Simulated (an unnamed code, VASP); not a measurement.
Two plane-wave programs on BC4

```
B C
1.0
     3.00607    0.00000    0.00000
     0.00000    3.16401    0.00000
     0.00000    0.00000   26.28441
B C
1 4
Direct
  0.00000 0.50000 0.30436
  0.74719 0.00000 0.33336
  0.25281 0.00000 0.33336
  0.25281 0.00000 0.27536
  0.74719 0.00000 0.27536
```

Alike in both runs: functional PBE; k mesh 12 × 12 × 1; occupations gaussian, width 0.1 eV; no spin polarisation.

The unnamed code relaxed the structure, and its values are those at the end. VASP's run is a single point on that final structure, the one shown.

```csv
,VASP,unnamed code
version,VASP 6.6.1,unnamed code
potentials or method,"VASP PAW PBE potentials, release 64 (B_h, C_h)","scalar-relativistic, plane waves, PAW"
plane-wave cutoff (eV),1000,420
valence electrons in the cell,19,19
```

|  | VASP | unnamed code | unnamed code less VASP |
| --- | --- | --- | --- |
| gap on the k mesh at the Fermi level (eV) | none | none | - |
| rms of the force components (eV/Å) | 0.007 | 0.000 | -0.0068 |

A gap of «none» marks a metal or a gap that the smearing closes. The unnamed code's warnings: xc potential rough in thin density.

Time and hardware:

|  | unnamed code | VASP |
| --- | --- | --- |
| wall time | 208 s | not given |
| run on | 1 thread | 1 core |
| processor | Arm Neoverse V2 | Intel Xeon Platinum 8259CL (Skylake/Cascade Lake) |
| launch command | `dft run input.yaml --threads 1 --pin off --max-ram 2048MiB --backend cpu --events-out ev --progress --plain --runs-dir out` | `mpirun -np 1 vasp_std > vasp.out` |

Each time is that of a single run on a shared host, so it is rough. The unnamed code's time covers its whole relaxation, of 15 steps. The unnamed code was a development build.
